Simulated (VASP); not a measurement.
# B2N (P-3m1) in VASP: single point with PBE

Aim: the single point of B2N with PBE.

Program: VASP 6.6.1. These are calculated values, not measurements. Logs are shortened: lines on timing, memory, paths and dates and some standing lists are left out, and cuts for length are marked.

## Step 1: The cell of the first run

It takes space group P-3m1 (No. 164, trigonal). The conventional cell has a = 2.461 Å, b = 2.461 Å, c = 3.351 Å, α = 90.00°, β = 90.00°, γ = 120.00°. B (site symmetry 3m) has 3 N at 1.73 Å and 3 B at 1.97 Å within 2.3 Å. N (site symmetry -3m) has 6 B at 1.73 Å within 2.3 Å.

## Step 2: Single point, PBE

INCAR

```
  ALGO = Normal
  EDIFF = 1E-6
  ENCUT = 600
  GGA = PE
  GGA_COMPAT = F
  ISIF = 2
  ISMEAR = 0
  LASPH = T
  LCHARG = F
  LREAL = F
  LWAVE = F
  NBANDS = 12
  NELM = 120
  PREC = Accurate
  SIGMA = 0.2
```

KPOINTS

```
k-points
0
Gamma
  7 7 5
```

POSCAR

```
B2N
1.0
    2.4606578410     -0.0000000024      0.0000000000
   -1.2303289184      2.1309922015      0.0000000000
    0.0000000000      0.0000000000      3.3507513417
B N
2 1
Direct
    0.6666666667      0.3333333333      0.7032280945
    0.3333333333      0.6666666667      0.2967719055
    0.0000000000      0.0000000000      0.0000000000
```

Potentials or basis: VASP PAW PBE potentials, release 64 (B, N).

Run with:

```bash
$ cat potpaw_PBE.64/B/POTCAR potpaw_PBE.64/N/POTCAR > POTCAR
$ mpirun -np 1 vasp_std > vasp.out
```

OUTCAR:

```text
EDIFF = 1E-6
   ENCUT = 600
   GGA = PE
   ISIF = 2
   ISMEAR = 0
   LASPH = T
   LREAL = F
   NELM = 120
   PREC = Accurate

 ion  position               nearest neighbor table
   1  0.667  0.333  0.703-   3 1.73   3 1.73   3 1.73   2 1.97   2 1.97   2 1.97
   2  0.333  0.667  0.297-   3 1.73   3 1.73   3 1.73   1 1.97   1 1.97   1 1.97
   3  0.000  0.000  0.000-   1 1.73   2 1.73   2 1.73   1 1.73   1 1.73   2 1.73

  LATTYP: Found a hexagonal cell.
 ALAT       =     2.4606578410
 C/A-ratio  =     1.3617298943

  Lattice vectors:

 A1 = (   2.4606578410,  -0.0000000024,   0.0000000000)
 A2 = (  -1.2303289184,   2.1309922015,   0.0000000000)
 A3 = (   0.0000000000,   0.0000000000,   3.3507513417)

Analysis of symmetry for initial positions (statically):
=====================================================================
 Subroutine PRICEL returns:
 Original cell was already a primitive cell.

 Routine SETGRP: Setting up the symmetry group for a
 hexagonal supercell.

 Subroutine GETGRP returns: Found 12 space group operations
 (whereof 12 operations were pure point group operations)
 out of a pool of 24 trial point group operations.

The static configuration has the point symmetry D_3d.

Analysis of symmetry for dynamics (positions and initial velocities):
=====================================================================
 Subroutine PRICEL returns:
 Original cell was already a primitive cell.

 Routine SETGRP: Setting up the symmetry group for a
 hexagonal supercell.

 Subroutine GETGRP returns: Found 12 space group operations
 (whereof 12 operations were pure point group operations)
 out of a pool of 24 trial point group operations.

The dynamic configuration has the point symmetry D_3d.

 Subroutine INISYM returns: Found 12 space group operations
 (whereof 12 operations are pure point group operations),
 and found     1 'primitive' translations

----------------------------------------------------------------------------------------

                                     Primitive cell

  volume of cell :      17.5701

  direct lattice vectors                    reciprocal lattice vectors
     2.460657841 -0.000000002  0.000000000     0.406395389  0.234632487  0.000000000
    -1.230328918  2.130992201  0.000000000     0.000000000  0.469264974  0.000000000
     0.000000000  0.000000000  3.350751342     0.000000000  0.000000000  0.298440528

  length of vectors
     2.460657841  2.460657841  3.350751342     0.469264974  0.469264974  0.298440528

  position of ions in fractional coordinates (direct lattice)
     0.666666667  0.333333333  0.703228094
     0.333333333  0.666666667  0.296771906
     0.000000000  0.000000000  0.000000000

  ion indices of the primitive-cell ions
   primitive index   ion index
                 1           1
                 2           2
                 3           3

----------------------------------------------------------------------------------------

 KPOINTS: k-points

Automatic generation of k-mesh.
 Grid dimensions read from file:
 generate k-points for:    7    7    5

 Generating k-lattice:

  Cartesian coordinates                     Fractional coordinates (reciprocal lattice)
     0.058056484  0.033518927  0.000000000     0.142857143  0.000000000  0.000000000
     0.000000000  0.067037853  0.000000000     0.000000000  0.142857143  0.000000000
     0.000000000  0.000000000  0.059688106     0.000000000  0.000000000  0.200000000

  Length of vectors
     0.067037853  0.067037853  0.059688106

  Shift w.r.t. Gamma in fractional coordinates (k-lattice)
     0.000000000  0.000000000  0.000000000

 Subroutine IBZKPT returns following result:
 ===========================================

 Found     32 irreducible k-points:

 Following reciprocal coordinates:
            Coordinates               Weight
  0.000000  0.000000  0.000000      1.000000
  0.142857  0.000000  0.000000      6.000000
  0.285714  0.000000  0.000000      6.000000
  0.428571  0.000000  0.000000      6.000000
  0.142857  0.142857  0.000000      6.000000
  0.285714  0.142857  0.000000     12.000000
[... 16 lines left out ...]
 -0.000000  0.142857  0.400000      6.000000
  0.285714  0.000000  0.400000      6.000000
 [... further k-points ...]
   k-points           NKPTS =     32   k-points in BZ     NKDIM =     32   number of bands    NBANDS=     12
   number of dos      NEDOS =    301   number of ions     NIONS =      3
   total plane-waves  NPLWV =  11200
   dimension x,y,z NGX =    20 NGY =   20 NGZ =   28
   dimension x,y,z NGXF=    40 NGYF=   40 NGZF=   56
   ions per type =               2   1
   NGX,Y,Z   is equivalent  to a cutoff of  13.51, 13.51, 13.89 a.u.
   NGXF,Y,Z  is equivalent  to a cutoff of  27.02, 27.02, 27.78 a.u.
 SYSTEM =  unknown system
   PREC   = accura    normal or accurate (medium, high low for compatibility)
   ISTART =      0    job   : 0-new  1-cont  2-samecut
   ICHARG =      2    charge: 1-file 2-atom 10-const
   ISPIN  =      1    spin polarized calculation?
   LNONCOLLINEAR =      F non collinear calculations
   LSORBIT =      F    spin-orbit coupling
   LASPH  =      T    aspherical Exc in radial PAW
   ENCUT  =  600.0 eV  44.10 Ry    6.64 a.u.   4.91  4.91  6.69*2*pi/ulx,y,z
   NELM   =    120;   NELMIN=  2; NELMDL= -5     # of ELM steps
   EDIFF  = 0.1E-05   stopping-criterion for ELM
   LREAL  =      F    real-space projection
   EDIFFG = 0.1E-04   stopping-criterion for IOM
   NSW    =      0    number of steps for IOM
   IBRION =     -1    ionic relax: 0-MD 1-quasi-New 2-CG
   NFREE  =      0    steps in history (QN), initial steepest desc. (CG)
   ISIF   =      2    stress and relaxation
   ISYM   =      2    0-nonsym 1-usesym 2-fastsym
   POTIM  = 0.5000    time-step for ionic-motion
   TEBEG  =    0.0;   TEEND  =   0.0 temperature during run
   PSTRESS=    0.0 pullay stress
   NELECT =      11.0000    total number of electrons
   NUPDOWN=      -1.0000    fix difference up-down
   EMIN   =  10.00;   EMAX   =-10.00  energy-range for DOS
   EFERMI =   0.00;   METHOD = LEGACY
   ISMEAR =     0;   SIGMA  =   0.20  broadening in eV -4-tet -1-fermi 0-gaus
   EFERMI_NEDOS =   21; number of points for ismear=-14 and -15
   IALGO  =     38    algorithm
   IMIX   =      4    mixing-type and parameters
     AMIX     =   0.40;   BMIX     =  1.00
     AMIX_MAG =   1.60;   BMIX_MAG =  1.00
  volume/ion in A,a.u.               =       5.86        39.52
  Fermi-wavevector in a.u.,A,eV,Ry     =   1.400492  2.646546 26.686165  1.961378
  Thomas-Fermi vector in A             =   2.523447
   LORBIT       =      0    0 simple, 1 ext, 2 COOP (PROOUT), +10 PAW based schemes
   GGA     = PE    functional components
   LHFCALC =     F    Hartree Fock is set to
   AEXX    =    0.0000 exact exchange contribution
   IVDW    =     0    specifies the selected vdW correction
   LEPSILON=     F    determine dielectric tensor
   LRPA    =     F    only Hartree local field effects (RPA)
 non-spin polarized calculation
 Gauss-broadening in eV      SIGMA  =   0.20
  energy-cutoff  :      600.00
  volume of cell :       17.57
 maximum number of plane-waves:       597
   NGX =  9   NGY =  9   NGZ = 13

 number of electron      11.0000000 magnetization

 Free energy of the ion-electron system (eV)
  ---------------------------------------------------
  ext. energy  EPLUGINS =         0.00000000
  ---------------------------------------------------
  free energy    TOTEN  =       -19.34672939 eV

  energy without entropy =      -19.33812609  energy(sigma->0) =      -19.34242774

 E-fermi :  10.7500     XC(G=0): -13.1738

 val. band max:       10.6810966940   @ k =  -0.0000   0.2857   0.4000
 cond. band min:      10.7644759900   @ k =  -0.0000   0.2857   0.2000
 fundamental gap:      0.0833792961
 Fermi energy:        10.7500191354

 k-point     1 :       0.0000    0.0000    0.0000
  band No.  band energies     occupation
      1     -12.2382      2.00000
      2       0.0944      2.00000
      3       0.3880      2.00000
      4       7.8815      2.00000
      5       7.8815      2.00000
      6      14.7074      0.00000
      7      14.7074      0.00000
      8      17.8970      0.00000
      9      21.1544      0.00000
     10      21.5823      0.00000
     11      21.5823      0.00000
     12      24.3057      0.00000

 k-point     2 :       0.1429    0.0000    0.0000
  band No.  band energies     occupation
      1     -11.7322      2.00000
      2       0.6250      2.00000
      3       0.7771      2.00000
      4       5.5353      2.00000
      5       6.9887      2.00000
      6      14.0424      0.00000
      7      15.5323      0.00000
      8      18.7555      0.00000
      9      19.4054      0.00000
     10      20.7791      0.00000
     11      21.4320      0.00000
     12      23.0276      0.00000

 k-point     3 :       0.2857    0.0000    0.0000
  band No.  band energies     occupation
      1     -10.2651      2.00000
      2       0.9792      2.00000
      3       1.8892      2.00000
      4       2.4791      2.00000
      5       5.5470      2.00000
      6      12.0846      0.00000
      7      14.3785      0.00000
      8      16.5534      0.00000
      9      19.2009      0.00000
     10      19.3317      0.00000
     11      21.5994      0.00000
     12      22.9630      0.00000
[... 286 lines left out ...]
 k-point    23 :      -0.0000    0.1429    0.4000
  band No.  band energies     occupation
      1     -11.0433      2.00000
      2      -4.5293      2.00000
      3       5.8061      2.00000
      4       7.3918      2.00000
      5       7.5624      2.00000
      6      14.1482      0.00000
      7      14.6450      0.00000
      8      16.1794      0.00000
      9      18.9424      0.00000
     10      20.6908      0.00000
     11      21.4385      0.00000
     12      22.9640      0.00000

 k-point    24 :       0.2857    0.0000    0.4000
  band No.  band energies     occupation
      1      -9.5956      2.00000
      2      -3.0064      2.00000
      3       1.8246      2.00000
      4       6.0973      2.00000
      5       6.6193      2.00000
      6      11.2946      0.00012
      7      13.7708      0.00000
      8      15.9606      0.00000
      9      20.2364      0.00000
     10      21.2501      0.00000
     11      21.3791      0.00000
     12      22.7233      0.00000

 [... further k-points ...]

------------------------ aborting loop because EDIFF is reached ----------------------------------------

  FORCE on cell =-STRESS in cart. coord.  units (eV):
  Direction    XX          YY          ZZ          XY          YZ          ZX
  --------------------------------------------------------------------------------------
  -------------------------------------------------------------------------------------
  Total       -0.0308104     -0.0308104     -0.0345906     -0.0000000     -0.0000000      0.0000000
  in kB       -2.8095189     -2.8095189     -3.1542282     -0.0000000     -0.0000000      0.0000000
  external PRESSURE =      -2.9244220 kB  Pullay stress =       0.0000000 kB

 VOLUME and BASIS-vectors are now :
 -----------------------------------------------------------------------------
  energy-cutoff  :      600.00
  volume of cell :       17.57
      direct lattice vectors                 reciprocal lattice vectors
     2.460657841 -0.000000002  0.000000000     0.406395389  0.234632487  0.000000000
    -1.230328918  2.130992201  0.000000000     0.000000000  0.469264974  0.000000000
     0.000000000  0.000000000  3.350751342     0.000000000  0.000000000  0.298440528

 POSITION                                       TOTAL-FORCE (eV/Angst)
 -----------------------------------------------------------------------------------
      1.23033      0.71033      2.35634        -0.000000      0.000000      0.004289
      0.00000      1.42066      0.99441         0.000000     -0.000000     -0.004289
      0.00000      0.00000      0.00000         0.000000      0.000000      0.000000
 -----------------------------------------------------------------------------------
    total drift:                               -0.000000     -0.000000     -0.000000

  FREE ENERGIE OF THE ION-ELECTRON SYSTEM (eV)
  ---------------------------------------------------
  free  energy   TOTEN  =       -19.3467293904 eV

  energy  without entropy=      -19.3381260858  energy(sigma->0) =      -19.34242774
```

It took 13 s on 1 thread of Intel Xeon 8259CL, shared host; peak memory 0.13 GiB.

Results:

* Free energy: -19.3467 eV
* Pressure: -0.3 GPa
* Largest force: 0.004 eV/Å

Forces in eV/Å, atoms in the order of the input:
```
B    0.000  0.000  0.004
B    0.000  0.000 -0.004
N    0.000  0.000  0.000
```

Caveat: the k points lie up to 0.42 Å⁻¹ apart.
